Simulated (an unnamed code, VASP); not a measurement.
## BaTiO3 in VASP and in the unnamed code

```
Ba Ti O
1.0
     3.94992    0.00000    0.00000
     0.00000    2.82845    2.83866
     0.00000   -2.82845    2.83866
Ba Ti O
1 1 3
Direct
  0.00000 0.00363 0.00363
  0.50000 0.51648 0.51648
  0.50000 0.98148 0.49032
  0.50000 0.49032 0.98148
  0.00000 0.48799 0.48799
```

Alike in both runs: functional PBEsol; k mesh 6 × 6 × 6; occupations gaussian, width 0.02 eV; no spin polarisation.

The unnamed code relaxed the structure, and its values are those at the end. VASP's run is a single point on that final structure, the one shown.

```csv
,VASP,unnamed code
version,VASP 6.6.1,unnamed code
potentials or method,"VASP PAW PBE potentials, release 64 (Ba_sv, Ti_sv, O)","scalar-relativistic, plane waves, PAW"
plane-wave cutoff (eV),600,420
valence electrons in the cell,40,40
```

|  | VASP | unnamed code | unnamed code less VASP |
| --- | --- | --- | --- |
| gap on the k mesh at the Fermi level (eV) | 2.09 | 2.14 | +0.057 |
| least direct gap on the mesh (eV) | 2.44 | 2.45 | +0.017 |
| pressure (GPa) | 1.8 | 0.0 | -1.79 |
| rms of the force components (eV/Å) | 0.021 | 0.002 | -0.0198 |

VASP's potentials were made for PBE, not for PBEsol. The functional is the same, so the differences come from potentials, cutoffs and numerics.

Spin-orbit coupling is off throughout.

Cost of the runs:

|  | VASP | unnamed code |
| --- | --- | --- |
| wall time | not given | 11 s |
| run on | 1 core | 8 threads |
| processor | virtual AMD Turin | Intel Xeon Platinum 8581C (Emerald Rapids) |
| launch command | `mpirun -np 1 vasp_std > vasp.out` | `dft run input.yaml --threads 8 --pin off --max-ram 16384MiB --backend cpu --events-out ev --progress --plain --runs-dir out` |

Each run was timed once on a host shared with other jobs, which can slow it. The unnamed code's time covers its whole relaxation, of 11 steps. The unnamed code was a development build.
